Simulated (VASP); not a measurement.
Here is a VASP 6.6.1 calculation.

File INCAR:

```
PREC = Accurate ; ENCUT = 500
EDIFF = 1E-6 ; ISMEAR = 0
SIGMA = 0.15 ; LREAL = False
LASPH = True ; NELM = 120
ALGO = Normal ; ISIF = 2
LWAVE = False ; LCHARG = False
GGA = PE ; NBANDS = 41
GGA_COMPAT = False
```

Contents of KPOINTS:

```
Automatic mesh
0
Gamma
  3 3 2
```

The input POSCAR:

```
Ga2TeS5
1.0
    4.1047669138      0.0000000000      0.0000000000
    0.0000000000      4.1047669138      0.0000000000
    0.0000000000      0.0000000000      9.7620223138
Ga Te S
2 1 5
Direct
    0.0000000000      0.0000000000      0.8679810480
    0.0000000000      0.0000000000      0.1320189520
    0.0000000000      0.0000000000      0.5000000000
    0.0000000000      0.5000000000      0.6958516204
    0.5000000000      0.0000000000      0.6958516204
    0.0000000000      0.5000000000      0.3041483796
    0.5000000000      0.0000000000      0.3041483796
    0.5000000000      0.5000000000      0.0000000000
```

Potentials or basis: VASP PAW PBE potentials, release 64 (Ga_d, Te, S).

Command:

```bash
$ cat potpaw_PBE.64/Ga_d/POTCAR potpaw_PBE.64/Te/POTCAR potpaw_PBE.64/S/POTCAR > POTCAR
$ mpirun -np 1 vasp_std > vasp.out
```

**Question.** Estimate the pressure.

**Answer.** -0.1 GPa.

**Question.** What does it give for the band gap on the k mesh?

**Answer.** Zero (bands 31 and 32 overlap by 0.13 eV).

Stress tensor (GPa, compression positive):
```
-0.31  0.00  0.00
 0.00 -0.31  0.00
 0.00  0.00  0.27
```

Caveat: the k points lie up to 0.51 Å⁻¹ apart; spin-orbit coupling is left out, which moves the levels of the heavy elements.

The PBE single point behind this (8 atoms in its input) needed 76 s of wall time on one MPI rank of Intel Xeon 8481C. The host was shared with other jobs.
